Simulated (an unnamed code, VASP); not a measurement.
## Si2Sb5Se: VASP beside the unnamed code

```xyz
8
Lattice="4.1507 0.0000 0.0000 -2.0753 3.5946 0.0000 0.0000 0.0000 16.6573" Properties=species:S:1:pos:R:3 pbc="T T T"
Si    0.0000    2.3964    1.5553
Si    0.0000    2.3964    3.9360
Sb    0.0000    0.0000    0.3811
Sb    0.0000    0.0000   12.1312
Sb    0.0000    2.3964   13.7493
Sb    0.0000    2.3964    7.9378
Sb    2.0753    1.1982    9.5546
Se    0.0000    0.0000    4.6411
```

Alike in both runs: functional PBE; k mesh 12 × 12 × 2; occupations gaussian, width 0.1 eV; no spin polarisation.

The unnamed code relaxed the structure, and its values are those at the end. VASP's run is a single point on that final structure, the one shown.

|  | VASP | unnamed code |
| --- | --- | --- |
| version | VASP 6.6.1 | unnamed code |
| potentials or method | VASP PAW PBE potentials, release 64 (Si, Sb, Se) | scalar-relativistic, plane waves, PAW |
| plane-wave cutoff (eV) | 520 | 420 |
| valence electrons in the cell | 39 | 99 |

VASP gave:

```
gap on the k mesh at the Fermi level (eV) : none
pressure (GPa)                            : 0.1
rms of the force components (eV/Å)        : 0.030
```

Problem. Estimate the unnamed code's values.

Solution. gap on the k mesh at the Fermi level (eV): none; pressure (GPa): 0.0; rms of the force components (eV/Å): 0.002.

A gap of «none» marks a metal or a gap that the smearing closes. The functional is the same, so the differences come from potentials, cutoffs and numerics. VASP's potentials hold 39 valence electrons a cell and the unnamed code's 99, so a difference there can come from the potentials and not from the codes.

Neither program's run includes spin-orbit coupling.

Cost of the runs:

|  | VASP | unnamed code |
| --- | --- | --- |
| wall time | not given | 297 s |
| run on | 1 core | 1 thread |
| processor | AMD EPYC 9R45 (Zen 5) | Intel Xeon Platinum 8488C (Sapphire Rapids) |
| launch command | `mpirun -np 1 vasp_std > vasp.out` | `dft run input.yaml --threads 1 --pin off --max-ram 2560MiB --backend cpu --events-out ev --progress --plain --runs-dir out` |

Each run was timed once on a shared host, so it is rough. The unnamed code's time covers its whole relaxation, of 6 steps. The unnamed code was a development build.
